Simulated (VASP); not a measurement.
# Gd (P6_3/mmc) in VASP: settings compared, part 2 of 2

VASP 6.6.1.

### 3 Single point, PBEsol+D4, collinear spin, ferromagnetic start

This run uses another cell than the first one, of 30.62 Å³/atom.

INCAR reads:

```
SYSTEM = Gd
ALGO     = Normal         ! electronic algorithm
EDIFF    = 1E-7           ! SCF threshold, eV
ENCUT    = 520            ! plane-wave cutoff, eV
GGA      = PS             ! functional
ISIF     = 2              ! what is computed and relaxed
ISMEAR   = -1             ! smearing method
ISPIN    = 2              ! spin polarisation
IVDW     = 13             ! dispersion correction
LASPH    = .True.         ! aspherical terms in the spheres
LCHARG   = .False.        ! write CHGCAR
LMAXMIX  = 6              ! l up to which the mixer works
LORBIT   = 11             ! projections on sites
LREAL    = .False.        ! projectors in reciprocal space
LWAVE    = .False.        ! write WAVECAR
MAGMOM   = 7 7            ! initial moments
NBANDS   = 29             ! bands
NELM     = 150            ! most SCF steps
PREC     = Accurate       ! precision mode
SIGMA    = 0.05           ! smearing width, eV
```

KPOINTS reads:

```
k-points
0
Gamma
  8 8 5
  0 0 0
```

POSCAR reads:

```
Gd
1.0
    3.5342044779      0.0000000000      0.0000000000
   -1.7671022390      3.0607108600      0.0000000000
    0.0000000000      0.0000000000      5.6620218852
Gd
2
Direct
    0.6666666667      0.3333333333      0.7500000000
    0.3333333333      0.6666666667      0.2500000000
```

Potentials or basis: VASP PAW PBE potentials, release 64 (Gd).

Started as:

```console
cat potpaw_PBE.64/Gd/POTCAR > POTCAR
mpirun -np 1 vasp_std > vasp.out
```

OUTCAR:

```text
SYSTEM = Gd
   EDIFF = 1E-7
   ENCUT = 520
   GGA = PS
   ISIF = 2
   ISMEAR = -1
   ISPIN = 2
   IVDW = 13
   LASPH = .True.
   LORBIT = 11
   LREAL = .False.
   NELM = 150
   PREC = Accurate

 ion  position               nearest neighbor table
   1  0.667  0.333  0.750-   2 3.49   2 3.49   2 3.49   2 3.49   2 3.49   2 3.49
   2  0.333  0.667  0.250-   1 3.49   1 3.49   1 3.49   1 3.49   1 3.49   1 3.49

  LATTYP: Found a hexagonal cell.
 ALAT       =     3.5342044779
 C/A-ratio  =     1.6020640347

  Lattice vectors:

 A1 = (   3.5342044779,   0.0000000000,   0.0000000000)
 A2 = (  -1.7671022390,   3.0607108600,   0.0000000000)
 A3 = (   0.0000000000,   0.0000000000,   5.6620218852)

Analysis of symmetry for initial positions (statically):
=====================================================================
 Subroutine PRICEL returns:
 Original cell was already a primitive cell.

 Routine SETGRP: Setting up the symmetry group for a
 hexagonal supercell.

 Subroutine GETGRP returns: Found 24 space group operations
 (whereof 12 operations were pure point group operations)
 out of a pool of 24 trial point group operations.

The static configuration has the point symmetry D_3d.
 The point group associated with its full space group is D_6h.

Analysis of symmetry for dynamics (positions and initial velocities):
=====================================================================
 Subroutine PRICEL returns:
 Original cell was already a primitive cell.

 Routine SETGRP: Setting up the symmetry group for a
 hexagonal supercell.

 Subroutine GETGRP returns: Found 24 space group operations
 (whereof 12 operations were pure point group operations)
 out of a pool of 24 trial point group operations.

The dynamic configuration has the point symmetry D_3d.
 The point group associated with its full space group is D_6h.

Analysis of structural, dynamic, and magnetic symmetry:
=====================================================================
 Subroutine PRICEL returns:
 Original cell was already a primitive cell.

 Routine SETGRP: Setting up the symmetry group for a
 hexagonal supercell.

 Subroutine GETGRP returns: Found 24 space group operations
 (whereof 12 operations were pure point group operations)
 out of a pool of 24 trial point group operations.

The overall configuration has the point symmetry D_3d.
 The point group associated with its full space group is D_6h.

 Subroutine INISYM returns: Found 24 space group operations
 (whereof 12 operations are pure point group operations),
 and found     1 'primitive' translations

----------------------------------------------------------------------------------------

                                     Primitive cell

  volume of cell :      61.2471

  direct lattice vectors                    reciprocal lattice vectors
     3.534204478  0.000000000  0.000000000     0.282949107  0.163360743  0.000000000
    -1.767102239  3.060710860  0.000000000     0.000000000  0.326721486  0.000000000
     0.000000000  0.000000000  5.662021885     0.000000000  0.000000000  0.176615354

  length of vectors
     3.534204478  3.534204478  5.662021885     0.326721486  0.326721486  0.176615354

  position of ions in fractional coordinates (direct lattice)
[... 73 lines left out ...]
   ISPIN  =      2    spin polarized calculation?
   LNONCOLLINEAR =      F non collinear calculations
   LSORBIT =      F    spin-orbit coupling
   LASPH  =      T    aspherical Exc in radial PAW
   ENCUT  =  520.0 eV  38.22 Ry    6.18 a.u.   6.57  6.57 10.53*2*pi/ulx,y,z
   NELM   =    150;   NELMIN=  2; NELMDL= -5     # of ELM steps
   EDIFF  = 0.1E-06   stopping-criterion for ELM
   LREAL  =      F    real-space projection
   EDIFFG = 0.1E-05   stopping-criterion for IOM
   NSW    =      0    number of steps for IOM
   IBRION =     -1    ionic relax: 0-MD 1-quasi-New 2-CG
   NFREE  =      0    steps in history (QN), initial steepest desc. (CG)
   ISIF   =      2    stress and relaxation
   ISYM   =      2    0-nonsym 1-usesym 2-fastsym
   POTIM  = 0.5000    time-step for ionic-motion
   TEBEG  =    0.0;   TEEND  =   0.0 temperature during run
   PSTRESS=    0.0 pullay stress
   NELECT =      36.0000    total number of electrons
   NUPDOWN=      -1.0000    fix difference up-down
   EMIN   =  10.00;   EMAX   =-10.00  energy-range for DOS
   EFERMI =   0.00;   METHOD = LEGACY
   ISMEAR =    -1;   SIGMA  =   0.05  broadening in eV -4-tet -1-fermi 0-gaus
   EFERMI_NEDOS =   21; number of points for ismear=-14 and -15
   IALGO  =     38    algorithm
   IMIX   =      4    mixing-type and parameters
     AMIX     =   0.40;   BMIX     =  1.00
     AMIX_MAG =   1.60;   BMIX_MAG =  1.00
  volume/ion in A,a.u.               =      30.62       206.66
  Fermi-wavevector in a.u.,A,eV,Ry     =   1.371346  2.591469 25.586992  1.880591
  Thomas-Fermi vector in A             =   2.497051
   LORBIT       =     11    0 simple, 1 ext, 2 COOP (PROOUT), +10 PAW based schemes
   GGA     = PS    functional components
   LHFCALC =     F    Hartree Fock is set to
   AEXX    =    0.0000 exact exchange contribution
   IVDW    =    13    specifies the selected vdW correction
   LEPSILON=     F    determine dielectric tensor
   LRPA    =     F    only Hartree local field effects (RPA)
 spin polarized calculation
  energy-cutoff  :      520.00
  volume of cell :       61.25
 maximum number of plane-waves:      1689
 NGX is ok and might be reduce to    28

 number of electron      35.9999987 magnetization      15.1335515

 Free energy of the ion-electron system (eV)
  ---------------------------------------------------
  ext. energy  EPLUGINS =         0.00000000
  ---------------------------------------------------
  free energy    TOTEN  =       -24.06880908 eV

  energy without entropy =      -24.03820994  energy(sigma->0) =      -24.05350951

 E-fermi :   3.1941     XC(G=0): -10.4639

 val. band max:        3.1910433515   @ k =   0.2500   0.2500   0.0000
 cond. band min:       3.2024315220   @ k =   0.1250   0.1250   0.0000
 fundamental gap:      0.0113881704
 Fermi energy:         3.1941347772

 spin component 1

 k-point     1 :       0.0000    0.0000    0.0000
  band No.  band energies     occupation
      1     -41.9252      1.00000
      2     -41.8304      1.00000
      3     -19.7909      1.00000
      4     -19.0064      1.00000
      5     -19.0064      1.00000
      6     -18.8764      1.00000
[... 757 lines left out ...]
     28       4.6859      0.00000
     29       5.4328      0.00000

 [... further k-points ...]

 spin component 2

 k-point     1 :       0.0000    0.0000    0.0000
  band No.  band energies     occupation
      1     -38.7251      1.00000
      2     -38.6067      1.00000
      3     -17.5662      1.00000
      4     -16.6133      1.00000
      5     -16.6133      1.00000
      6     -16.4608      1.00000
[... 757 lines left out ...]
     28       5.9245      0.00000
     29       6.6006      0.00000

 [... further k-points ...]

------------------------ aborting loop because EDIFF is reached ----------------------------------------

  DFT-D4 for vdW energy calculation

  Edisp (eV):   -0.36515

  FORCE on cell =-STRESS in cart. coord.  units (eV):
  Direction    XX          YY          ZZ          XY          YZ          ZX
  --------------------------------------------------------------------------------------
  -------------------------------------------------------------------------------------
  Total       0.03969     0.03969     0.03304    -0.00000    -0.00000     0.00000
  in kB       1.03831     1.03831     0.86439    -0.00000    -0.00000     0.00000
  external pressure =        0.98 kB  Pullay stress =        0.00 kB

 VOLUME and BASIS-vectors are now :
 -----------------------------------------------------------------------------
  energy-cutoff  :      520.00
  volume of cell :       61.25
      direct lattice vectors                 reciprocal lattice vectors
     3.534204478  0.000000000  0.000000000     0.282949107  0.163360743  0.000000000
    -1.767102239  3.060710860  0.000000000     0.000000000  0.326721486  0.000000000
     0.000000000  0.000000000  5.662021885     0.000000000  0.000000000  0.176615354

 POSITION                                       TOTAL-FORCE (eV/Angst)
 -----------------------------------------------------------------------------------
      1.76710      1.02024      4.24652         0.000000     -0.000000      0.000000
     -0.00000      2.04047      1.41551        -0.000000      0.000000      0.000000
 -----------------------------------------------------------------------------------
    total drift:                               -0.000000      0.000000     -0.000000

  FREE ENERGIE OF THE ION-ELECTRON SYSTEM (eV)
  ---------------------------------------------------
  free  energy   TOTEN  =       -24.4339562796 eV

  energy  without entropy=      -24.4033571373  energy(sigma->0) =      -24.41865671

 total charge

# of ion       s       p       d       f       tot
--------------------------------------------------
    1        2.077   5.544   0.614   6.977  15.213
    2        2.077   5.544   0.614   6.977  15.213
--------------------------------------------------
tot          4.155  11.089   1.229  13.955  30.427

 magnetization (x)

# of ion       s       p       d       f       tot
--------------------------------------------------
    1        0.006  -0.043   0.210   6.815   6.988
    2        0.006  -0.043   0.210   6.815   6.988
--------------------------------------------------
tot          0.011  -0.085   0.421  13.629  13.976
```

Run time: 2.6 min. Hardware: 1 thread of Intel Xeon 6975P-C (Granite Rapids), shared host; peak memory 0.25 GiB.

Results:

```yaml
Free_energy: -24.4340 eV
Pressure: 0.1 GPa
Net_moment: 15.13 μB per cell
Site_moments: Gd +6.99 μB
Valence_electrons_inside_the_program's_atomic_spheres: Gd 15.21
Dispersion_energy_per_atom: -0.183 eV
```

Levels at points of the mesh, in eV from the Fermi level:
Spin up:
```csv
k point,band 22,band 23,band 24,band 25,band 26,band 27,band 28,band 29
"(0.00, 0.00, 0.00)",-4.54,-4.54,-2.61,1.35,1.39,1.39,1.51,2.07
"(0.50, 0.00, 0.00)",-4.55,-2.16,-1.93,-1.45,0.15,1.12,1.21,1.89
```
Spin down:
```csv
k point,band 8,band 9,band 10,band 11,band 12,band 13
"(0.00, 0.00, 0.00)",-19.64,-4.28,-1.61,0.39,0.44,0.50
"(0.50, 0.00, 0.00)",-19.78,-1.14,-1.07,-0.71,0.44,0.51
```

Caveat: the PAW data sets were made with another functional, which shifts forces and pressure a little; spin-orbit coupling is left out, which moves the levels of the heavy elements; semilocal functionals describe open f shells poorly, which spoils levels, moments and volumes.
